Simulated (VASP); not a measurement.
# SnBr3 (Fm-3m) in VASP: further runs

The runs below take SnBr3 through single point, with PBE.

Everything below comes from runs of VASP 6.6.1. Logs are shortened: lines on timing, memory, paths and dates and some standing lists are left out, and cuts for length are marked.

### 1 The cell of the first run

It takes space group Fm-3m (No. 225, cubic). Conventional cell: a = 7.623 Å, b = 7.623 Å, c = 7.623 Å, α = 90.00°, β = 90.00°, γ = 90.00°. Sn (site symmetry m-3m) has 14 Br at 3.30 to 3.81 Å within 4.3 Å. Br (site symmetry -43m) has 4 Sn at 3.30 Å and 10 Br at 3.30 to 3.81 Å within 4.3 Å. Br (site symmetry m-3m) has 8 Br at 3.30 Å and 6 Sn at 3.81 Å within 4.3 Å.

The cell was generated, and may not be a known phase.

### 2 Single point, PBE

Contents of INCAR:

```
PREC     = Accurate       # precision mode
ENCUT    = 500            # plane-wave cutoff, eV
EDIFF    = 1E-6           # SCF threshold, eV
ISMEAR   = 0              # smearing method
SIGMA    = 0.1            # smearing width, eV
LREAL    = False          # projectors in reciprocal space
LASPH    = True           # aspherical terms in the spheres
NELM     = 120            # most SCF steps
ALGO     = Normal         # electronic algorithm
ISIF     = 2              # what is computed and relaxed
LWAVE    = False          # write WAVECAR
LCHARG   = True           # write CHGCAR
GGA      = PE             # functional
LELF     = True           # ELF
LVHAR    = True         
NBANDS   = 26             # bands
GGA_COMPAT= False
```

Contents of KPOINTS:

```
Automatic mesh
0
Gamma
  4 4 4
```

Contents of POSCAR:

```
SnBr3
1.0
    0.0000000000      3.8116118336      3.8116118336
    3.8116118336      0.0000000000      3.8116118336
    3.8116118336      3.8116118336      0.0000000000
Sn Br
1 3
Direct
    0.5000000000      0.5000000000      0.5000000000
    0.2500000000      0.2500000000      0.2500000000
    0.7500000000      0.7500000000      0.7500000000
    0.0000000000      0.0000000000      0.0000000000
```

Potentials or basis: VASP PAW PBE potentials, release 64 (Sn_d, Br).

On the command line:

```sh
> cat potpaw_PBE.64/Sn_d/POTCAR potpaw_PBE.64/Br/POTCAR > POTCAR
> mpirun -np 1 vasp_std > vasp.out
```

OUTCAR:

```text
PREC = Accurate
   ENCUT = 500
   EDIFF = 1E-6
   ISMEAR = 0
   LREAL = False
   LASPH = True
   NELM = 120
   ISIF = 2
   GGA = PE

 ion  position               nearest neighbor table
   1  0.500  0.500  0.500-
   2  0.250  0.250  0.250-
   3  0.750  0.750  0.750-
   4  0.000  0.000  0.000-

  LATTYP: Found a face centered cubic cell.
 ALAT       =     7.6232236672

  Lattice vectors:

 A1 = (   0.0000000000,   3.8116118336,   3.8116118336)
 A2 = (   3.8116118336,   0.0000000000,   3.8116118336)
 A3 = (   3.8116118336,   3.8116118336,   0.0000000000)

Analysis of symmetry for initial positions (statically):
=====================================================================
 Subroutine PRICEL returns:
 Original cell was already a primitive cell.

 Routine SETGRP: Setting up the symmetry group for a
 face centered cubic supercell.

 Subroutine GETGRP returns: Found 48 space group operations
 (whereof 48 operations were pure point group operations)
 out of a pool of 48 trial point group operations.

The static configuration has the point symmetry O_h .

Analysis of symmetry for dynamics (positions and initial velocities):
=====================================================================
 Subroutine PRICEL returns:
 Original cell was already a primitive cell.

 Routine SETGRP: Setting up the symmetry group for a
 face centered cubic supercell.

 Subroutine GETGRP returns: Found 48 space group operations
 (whereof 48 operations were pure point group operations)
 out of a pool of 48 trial point group operations.

The dynamic configuration has the point symmetry O_h .

 Subroutine INISYM returns: Found 48 space group operations
 (whereof 48 operations are pure point group operations),
 and found     1 'primitive' translations

----------------------------------------------------------------------------------------

                                     Primitive cell

  volume of cell :     110.7531

  direct lattice vectors                    reciprocal lattice vectors
     0.000000000  3.811611834  3.811611834    -0.131178100  0.131178100  0.131178100
     3.811611834  0.000000000  3.811611834     0.131178100 -0.131178100  0.131178100
     3.811611834  3.811611834  0.000000000     0.131178100  0.131178100 -0.131178100

  length of vectors
     5.390433150  5.390433150  5.390433150     0.227207135  0.227207135  0.227207135

  position of ions in fractional coordinates (direct lattice)
     0.500000000  0.500000000  0.500000000
     0.250000000  0.250000000  0.250000000
     0.750000000  0.750000000  0.750000000
     0.000000000  0.000000000  0.000000000

  ion indices of the primitive-cell ions
   primitive index   ion index
                 1           1
                 2           2
                 3           3
                 4           4

----------------------------------------------------------------------------------------

 KPOINTS: Automatic mesh

Automatic generation of k-mesh.
 Grid dimensions read from file:
 generate k-points for:    4    4    4

 Generating k-lattice:

  Cartesian coordinates                     Fractional coordinates (reciprocal lattice)
    -0.032794525  0.032794525  0.032794525     0.250000000  0.000000000  0.000000000
     0.032794525 -0.032794525  0.032794525     0.000000000  0.250000000  0.000000000
     0.032794525  0.032794525 -0.032794525     0.000000000  0.000000000  0.250000000

  Length of vectors
     0.056801784  0.056801784  0.056801784

  Shift w.r.t. Gamma in fractional coordinates (k-lattice)
     0.000000000  0.000000000  0.000000000

 Subroutine IBZKPT returns following result:
 ===========================================

 Found      8 irreducible k-points:

 Following reciprocal coordinates:
            Coordinates               Weight
  0.000000  0.000000  0.000000      1.000000
  0.250000  0.000000  0.000000      8.000000
  0.500000  0.000000  0.000000      4.000000
  0.250000  0.250000  0.000000      6.000000
  0.500000  0.250000  0.000000     24.000000
 -0.250000  0.250000  0.000000     12.000000
  0.500000  0.500000  0.000000      3.000000
 -0.250000  0.500000  0.250000      6.000000
   k-points           NKPTS =      8   k-points in BZ     NKDIM =      8   number of bands    NBANDS=     26
   number of dos      NEDOS =    301   number of ions     NIONS =      4
   total plane-waves  NPLWV =  64000
   dimension x,y,z NGX =    40 NGY =   40 NGZ =   40
   dimension x,y,z NGXF=    80 NGYF=   80 NGZF=   80
   ions per type =               1   3
   NGX,Y,Z   is equivalent  to a cutoff of  12.34, 12.34, 12.34 a.u.
   NGXF,Y,Z  is equivalent  to a cutoff of  24.67, 24.67, 24.67 a.u.
 SYSTEM =  unknown system
   PREC   = accura    normal or accurate (medium, high low for compatibility)
   ISTART =      0    job   : 0-new  1-cont  2-samecut
   ICHARG =      2    charge: 1-file 2-atom 10-const
   ISPIN  =      1    spin polarized calculation?
   LNONCOLLINEAR =      F non collinear calculations
   LSORBIT =      F    spin-orbit coupling
   LASPH  =      T    aspherical Exc in radial PAW
   ENCUT  =  500.0 eV  36.75 Ry    6.06 a.u.   9.83  9.83  9.83*2*pi/ulx,y,z
   NELM   =    120;   NELMIN=  2; NELMDL= -5     # of ELM steps
   EDIFF  = 0.1E-05   stopping-criterion for ELM
   LREAL  =      F    real-space projection
   EDIFFG = 0.1E-04   stopping-criterion for IOM
   NSW    =      0    number of steps for IOM
   IBRION =     -1    ionic relax: 0-MD 1-quasi-New 2-CG
   NFREE  =      0    steps in history (QN), initial steepest desc. (CG)
   ISIF   =      2    stress and relaxation
   ISYM   =      2    0-nonsym 1-usesym 2-fastsym
   POTIM  = 0.5000    time-step for ionic-motion
   TEBEG  =    0.0;   TEEND  =   0.0 temperature during run
   PSTRESS=    0.0 pullay stress
   NELECT =      35.0000    total number of electrons
   NUPDOWN=      -1.0000    fix difference up-down
   EMIN   =  10.00;   EMAX   =-10.00  energy-range for DOS
   EFERMI =   0.00;   METHOD = LEGACY
   ISMEAR =     0;   SIGMA  =   0.10  broadening in eV -4-tet -1-fermi 0-gaus
   EFERMI_NEDOS =   21; number of points for ismear=-14 and -15
   IALGO  =     38    algorithm
   IMIX   =      4    mixing-type and parameters
     AMIX     =   0.40;   BMIX     =  1.00
     AMIX_MAG =   1.60;   BMIX_MAG =  1.00
  volume/ion in A,a.u.               =      27.69       186.85
  Fermi-wavevector in a.u.,A,eV,Ry     =   1.115096  2.107226 16.918010  1.243439
  Thomas-Fermi vector in A             =   2.251697
   LORBIT       =      0    0 simple, 1 ext, 2 COOP (PROOUT), +10 PAW based schemes
   GGA     = PE    functional components
   LHFCALC =     F    Hartree Fock is set to
   AEXX    =    0.0000 exact exchange contribution
   IVDW    =     0    specifies the selected vdW correction
   LEPSILON=     F    determine dielectric tensor
   LRPA    =     F    only Hartree local field effects (RPA)
 non-spin polarized calculation
 Gauss-broadening in eV      SIGMA  =   0.10
  energy-cutoff  :      500.00
  volume of cell :      110.75
 maximum number of plane-waves:      2826
   NGX = 19   NGY = 19   NGZ = 19

 number of electron      34.9999988 magnetization

 Free energy of the ion-electron system (eV)
  ---------------------------------------------------
  ext. energy  EPLUGINS =         0.00000000
  ---------------------------------------------------
  free energy    TOTEN  =        -9.53850577 eV

  energy without entropy =       -9.50122382  energy(sigma->0) =       -9.51986479

 E-fermi :   2.8577     XC(G=0):  -9.3355

 val. band max:        2.7532142069   @ k =   0.5000   0.5000   0.0000
 cond. band min:       2.8608168834   @ k =  -0.2500   0.2500   0.0000
 fundamental gap:      0.1076026765
 Fermi energy:         2.8577299150

 k-point     1 :       0.0000    0.0000    0.0000
  band No.  band energies     occupation
      1     -18.6069      2.00000
      2     -18.6069      2.00000
      3     -18.6050      2.00000
      4     -18.6050      2.00000
      5     -18.6050      2.00000
      6     -11.9088      2.00000
[... 18 lines left out ...]
     25      15.0717      0.00000
     26      15.0718      0.00000

 k-point     2 :       0.2500    0.0000    0.0000
  band No.  band energies     occupation
      1     -18.6070      2.00000
      2     -18.6070      2.00000
      3     -18.6056      2.00000
      4     -18.6046      2.00000
      5     -18.6046      2.00000
      6     -11.7066      2.00000
[... 18 lines left out ...]
     25      13.3966      0.00000
     26      14.1424      0.00000

 k-point     3 :       0.5000    0.0000    0.0000
  band No.  band energies     occupation
      1     -18.6070      2.00000
      2     -18.6070      2.00000
      3     -18.6062      2.00000
      4     -18.6043      2.00000
      5     -18.6043      2.00000
      6     -11.3293      2.00000
[... 18 lines left out ...]
     25      12.6373      0.00000
     26      12.6456      0.00000

 k-point     4 :       0.2500    0.2500    0.0000
  band No.  band energies     occupation
      1     -18.6072      2.00000
      2     -18.6068      2.00000
      3     -18.6061      2.00000
      4     -18.6044      2.00000
      5     -18.6044      2.00000
      6     -11.6431      2.00000
[... 18 lines left out ...]
     25      13.6358      0.00000
     26      13.6370      0.00000

 k-point     5 :       0.5000    0.2500    0.0000
  band No.  band energies     occupation
      1     -18.6073      2.00000
      2     -18.6068      2.00000
      3     -18.6063      2.00000
      4     -18.6046      2.00000
      5     -18.6041      2.00000
      6     -11.2920      2.00000
[... 18 lines left out ...]
     25      12.7949      0.00000
     26      12.9343      0.00000

 k-point     6 :      -0.2500    0.2500    0.0000
  band No.  band energies     occupation
      1     -18.6071      2.00000
      2     -18.6070      2.00000
      3     -18.6056      2.00000
      4     -18.6049      2.00000
      5     -18.6044      2.00000
      6     -11.4221      2.00000
[... 18 lines left out ...]
     25      12.3602      0.00000
     26      12.7805      0.00000

 k-point     7 :       0.5000    0.5000    0.0000
  band No.  band energies     occupation
      1     -18.6075      2.00000
      2     -18.6073      2.00000
      3     -18.6066      2.00000
      4     -18.6038      2.00000
      5     -18.6038      2.00000
      6     -11.2048      2.00000
[... 18 lines left out ...]
     25      11.4639      0.00000
     26      12.2679      0.00000

 k-point     8 :      -0.2500    0.5000    0.2500
  band No.  band energies     occupation
      1     -18.6073      2.00000
      2     -18.6068      2.00000
      3     -18.6056      2.00000
      4     -18.6056      2.00000
      5     -18.6038      2.00000
      6     -11.0812      2.00000
[... 18 lines left out ...]
     25      12.1460      0.00000
     26      13.3104      0.00000

------------------------ aborting loop because EDIFF is reached ----------------------------------------

  FORCE on cell =-STRESS in cart. coord.  units (eV):
  Direction    XX          YY          ZZ          XY          YZ          ZX
  --------------------------------------------------------------------------------------
  -------------------------------------------------------------------------------------
  Total       -0.2116110     -0.2116110     -0.2116110     -0.0000000      0.0000000     -0.0000000
  in kB       -3.0612077     -3.0612077     -3.0612077     -0.0000000      0.0000000     -0.0000000
  external PRESSURE =      -3.0612077 kB  Pullay stress =       0.0000000 kB

 VOLUME and BASIS-vectors are now :
 -----------------------------------------------------------------------------
  energy-cutoff  :      500.00
  volume of cell :      110.75
      direct lattice vectors                 reciprocal lattice vectors
     0.000000000  3.811611834  3.811611834    -0.131178100  0.131178100  0.131178100
     3.811611834  0.000000000  3.811611834     0.131178100 -0.131178100  0.131178100
     3.811611834  3.811611834  0.000000000     0.131178100  0.131178100 -0.131178100

 POSITION                                       TOTAL-FORCE (eV/Angst)
 -----------------------------------------------------------------------------------
      3.81161      3.81161      3.81161         0.000000      0.000000     -0.000000
      1.90581      1.90581      1.90581         0.000000      0.000000      0.000000
      5.71742      5.71742      5.71742        -0.000000     -0.000000     -0.000000
      0.00000      0.00000      0.00000         0.000000      0.000000     -0.000000
 -----------------------------------------------------------------------------------
    total drift:                               -0.000000     -0.000000      0.000000

  FREE ENERGIE OF THE ION-ELECTRON SYSTEM (eV)
  ---------------------------------------------------
  free  energy   TOTEN  =        -9.5385057675 eV

  energy  without entropy=       -9.5012238180  energy(sigma->0) =       -9.51986479
```

It took 25 s on 1 thread of Intel Xeon 8481C, shared host; peak memory 0.24 GiB.

Results:

* Free energy: -9.5385 eV
* Pressure: -0.3 GPa
* Band gap on the k mesh: zero (an odd number of electrons rules out a gap without spin polarisation)

Caveat: spin-orbit coupling is left out, which moves the levels of the heavy elements; an odd number of electrons without spin polarisation forces a metal; a magnetic or distorted state may lie lower.

### 3 Single point, PBE

This run uses another cell than the first one, of 40.38 Å³/atom.

Contents of INCAR:

```
SYSTEM = SnBr3
  PREC = Accurate
  ENCUT = 500
  EDIFF = 1E-6
  ISMEAR = 0
  SIGMA = 0.1
  LREAL = .FALSE.
  LASPH = .TRUE.
  NELM = 120
  ALGO = Normal
  ISIF = 2
  LWAVE = .FALSE.
  LCHARG = .FALSE.
  GGA = PE
  NBANDS = 26
  GGA_COMPAT = .FALSE.
```

Contents of KPOINTS:

```
Automatic mesh
0
G
  4 4 4
  0 0 0
```

Contents of POSCAR:

```
SnBr3
1.0
    0.0000000000      4.3225381100      4.3225381100
    4.3225381100      0.0000000000      4.3225381100
    4.3225381100      4.3225381100      0.0000000000
Sn Br
1 3
Direct
    0.5000000000      0.5000000000      0.5000000000
    0.2500000000      0.2500000000      0.2500000000
    0.7500000000      0.7500000000      0.7500000000
    0.0000000000      0.0000000000      0.0000000000
```

Potentials or basis: VASP PAW PBE potentials, release 64 (Sn_d, Br).

On the command line:

```sh
> cat potpaw_PBE.64/Sn_d/POTCAR potpaw_PBE.64/Br/POTCAR > POTCAR
> mpirun -np 1 vasp_std > vasp.out
```

OUTCAR:

```text
SYSTEM = SnBr3
   PREC = Accurate
   ENCUT = 500
   EDIFF = 1E-6
   ISMEAR = 0
   LREAL = .FALSE.
   LASPH = .TRUE.
   NELM = 120
   ISIF = 2
   GGA = PE

 ion  position               nearest neighbor table
   1  0.500  0.500  0.500-
   2  0.250  0.250  0.250-
   3  0.750  0.750  0.750-
   4  0.000  0.000  0.000-

  LATTYP: Found a face centered cubic cell.
 ALAT       =     8.6450762200

  Lattice vectors:
[... 407 lines left out ...]

  FORCE on cell =-STRESS in cart. coord.  units (eV):
  Direction    XX          YY          ZZ          XY          YZ          ZX
  --------------------------------------------------------------------------------------
  -------------------------------------------------------------------------------------
  Total       -4.9679479     -4.9679479     -4.9679479     -0.0000000     -0.0000000     -0.0000000
  in kB      -49.2766445    -49.2766445    -49.2766445     -0.0000000     -0.0000000     -0.0000000
  external PRESSURE =     -49.2766445 kB  Pullay stress =       0.0000000 kB

 VOLUME and BASIS-vectors are now :
 -----------------------------------------------------------------------------
  energy-cutoff  :      500.00
  volume of cell :      161.53
      direct lattice vectors                 reciprocal lattice vectors
     0.000000000  4.322538110  4.322538110    -0.115672780  0.115672780  0.115672780
     4.322538110  0.000000000  4.322538110     0.115672780 -0.115672780  0.115672780
     4.322538110  4.322538110  0.000000000     0.115672780  0.115672780 -0.115672780

 POSITION                                       TOTAL-FORCE (eV/Angst)
 -----------------------------------------------------------------------------------
      4.32254      4.32254      4.32254        -0.000000     -0.000000     -0.000000
      2.16127      2.16127      2.16127        -0.000000     -0.000000     -0.000000
      6.48381      6.48381      6.48381         0.000000      0.000000      0.000000
      0.00000      0.00000      0.00000        -0.000000     -0.000000     -0.000000
 -----------------------------------------------------------------------------------
    total drift:                               -0.000000     -0.000000     -0.000000

  FREE ENERGIE OF THE ION-ELECTRON SYSTEM (eV)
  ---------------------------------------------------
  free  energy   TOTEN  =        -8.3761520919 eV

  energy  without entropy=       -8.3082518236  energy(sigma->0) =       -8.34220196
```

OSZICAR:

```text
N       E                     dE             d eps       ncg     rms          rms(c)
DAV:   1     0.283583191181E+03    0.28358E+03   -0.14486E+04   418   0.125E+03
DAV:   2     0.254208828479E+02   -0.25816E+03   -0.24544E+03   488   0.314E+02
DAV:   3    -0.875550429616E+01   -0.34176E+02   -0.33624E+02   466   0.112E+02
DAV:   4    -0.990525013557E+01   -0.11497E+01   -0.11382E+01   526   0.250E+01
DAV:   5    -0.993056217899E+01   -0.25312E-01   -0.25300E-01   558   0.361E+00    0.370E+00
DAV:   6    -0.861918712676E+01    0.13114E+01   -0.11014E+00   490   0.549E+00    0.184E+00
DAV:   7    -0.838420244844E+01    0.23498E+00   -0.63613E-01   504   0.317E+00    0.945E-01
DAV:   8    -0.838350950671E+01    0.69294E-03   -0.14069E-01   486   0.213E+00    0.442E-01
DAV:   9    -0.837739954423E+01    0.61100E-02   -0.38539E-02   474   0.888E-01    0.265E-01
DAV:  10    -0.837572396267E+01    0.16756E-02   -0.49323E-03   488   0.326E-01    0.144E-01
DAV:  11    -0.837644826560E+01   -0.72430E-03   -0.13204E-03   478   0.169E-01    0.640E-02
DAV:  12    -0.837614693513E+01    0.30133E-03   -0.54169E-04   502   0.117E-01    0.678E-03
DAV:  13    -0.837615171085E+01   -0.47757E-05   -0.42810E-05   492   0.285E-02    0.622E-03
DAV:  14    -0.837615327081E+01   -0.15600E-05   -0.52955E-06   418   0.108E-02    0.516E-03
DAV:  15    -0.837615206685E+01    0.12040E-05   -0.29068E-06   446   0.879E-03    0.746E-04
DAV:  16    -0.837615209188E+01   -0.25028E-07   -0.21852E-07   250   0.258E-03
   1 F= -.83761521E+01 E0= -.83422020E+01  d E =-.679003E-01
```

Run time: 42 s. Hardware: 1 thread of Intel Xeon 8481C, shared host; peak memory 0.32 GiB.

Results:

- Free energy: -8.3762 eV
- Pressure: -4.9 GPa
- Band gap on the k mesh: zero (an odd number of electrons rules out a gap without spin polarisation)

Levels at points of the mesh, in eV from the Fermi level:
```
           k point  band 16  band 17  band 18  band 19  band 20  band 21
(0.00, 0.00, 0.00)    -0.57    -0.57    -0.57     2.15     2.15     2.15
(0.50, 0.00, 0.00)    -0.06    -0.06    -0.06     2.02     2.09     2.09
(0.50, 0.50, 0.00)    -0.50    -0.04    -0.04     1.74     2.44     2.44
```

Caveat: the cell stands under tension; spin-orbit coupling is left out, which moves the levels of the heavy elements; an odd number of electrons without spin polarisation forces a metal; a magnetic or distorted state may lie lower.

The gap in the log of VASP goes by the Fermi energy; the results here count the filled bands.